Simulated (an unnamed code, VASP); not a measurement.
## Two plane-wave programs on TiO2

```
CELL_PARAMETERS angstrom
-1.89832 1.89832 4.83070
1.89832 -1.89832 4.83070
1.89832 1.89832 -4.83070
ATOMIC_POSITIONS crystal
Ti 0.00000 0.00000 0.00000
Ti 0.75000 0.25000 0.50000
O 0.20611 0.20611 0.00000
O 0.95611 0.45611 0.50000
O 0.54389 0.04389 0.50000
O 0.79389 0.79389 0.00000
```

Alike in both runs: task single point; functional r2SCAN; k mesh 8 × 8 × 8; occupations gaussian, width 0.05 eV; no spin polarisation; Hubbard terms Ti d U = 4.0 eV.

```csv
,VASP,unnamed code
version,VASP 6.6.1,unnamed code
potentials or method,"VASP PAW PBE potentials, release 64 (Ti_sv, O)","scalar-relativistic, plane waves, PAW"
plane-wave cutoff (eV),520,500
valence electrons in the cell,48,48
```

|  | VASP | unnamed code | unnamed code less VASP |
| --- | --- | --- | --- |
| gap on the k mesh at the Fermi level (eV) | 3.21 | 3.13 | -0.081 |
| least direct gap on the mesh (eV) | 3.52 | 3.43 | -0.089 |
| pressure (GPa) | 5.0 | 0.0 | -4.96 |
| traceless stress, the component that is largest in VASP (GPa) | -0.76 | 0.00 | +0.757 |
| rms of the force components (eV/Å) | 0.082 | 0.001 | -0.0803 |

VASP's potentials were made for PBE, not for r2SCAN. The programs project onto different local orbitals, so the same U acts differently, and such runs can settle in different states. Atom by atom the forces differ by 0.080 eV/Å (rms over components).

Cost of the runs:

- unnamed code: 28 s of wall time on 1 thread of an Intel Xeon Platinum 8488C (Sapphire Rapids), started by `dft run input.yaml --threads 1 --pin off --max-ram 2560MiB --backend cpu --events-out ev --progress --plain --runs-dir out`.

Each run was timed once on a shared host, so it is rough. A time includes anything else that the run computed. The unnamed code was a development build.
